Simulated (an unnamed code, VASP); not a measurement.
# Si: VASP beside the unnamed code

```
Si
1.0
    -2.98997    2.98997    1.91868
     2.98997   -2.98997    1.91868
     2.98997    2.98997   -1.91868
Si
4
Direct
  0.17873 0.17873 0.35746
  0.82127 0.82127 0.64254
  0.17873 0.82127 0.00000
  0.82127 0.17873 0.00000
```

Change from the starting cell: engineering shear strain xy +0.0000, equal normal strain along x and y -0.1000.

Alike in both runs: task single point; functional PBEsol; k mesh 10 × 10 × 10; occupations gaussian, width 0.03 eV; no spin polarisation.

|  | VASP | unnamed code |
| --- | --- | --- |
| version | VASP 6.6.1 | unnamed code |
| potentials or method | VASP PAW PBE potentials, release 64 (Si) | scalar-relativistic, plane waves, PAW |
| plane-wave cutoff (eV) | 520 | 420 |
| valence electrons in the cell | 16 | 16 |

|  | VASP | unnamed code | unnamed code less VASP |
| --- | --- | --- | --- |
| gap on the k mesh at the Fermi level (eV) | none | none | - |
| pressure (GPa) | 28.4 | 28.3 | -0.14 |
| traceless stress, the component that is largest in VASP (GPa) | -18.03 | -18.00 | +0.025 |
| rms of the force components (eV/Å) | 1.778 | 1.774 | -0.0043 |

VASP's potentials were made for PBE, not for PBEsol, and the unnamed code warns of the same on its side. Atom by atom the forces differ by 0.004 eV/Å (rms over components). A gap of «none» marks a metal or a gap that the smearing closes. Both programs put the cell under a high pressure, so it lies far from rest at this level. The functional is the same, so the differences come from potentials, cutoffs and numerics.

How long it took:

- unnamed code: 6.4 s of wall time on 1 thread of an Intel Xeon Platinum 8375C (Ice Lake), started by `dft run input.yaml --threads 1 --pin off --max-ram 2048MiB --backend cpu --events-out ev --progress --plain --runs-dir out`.

Each run was timed once on a host shared with other jobs, which can slow it. A run may also have computed things that aren't shown. The unnamed code was a development build.
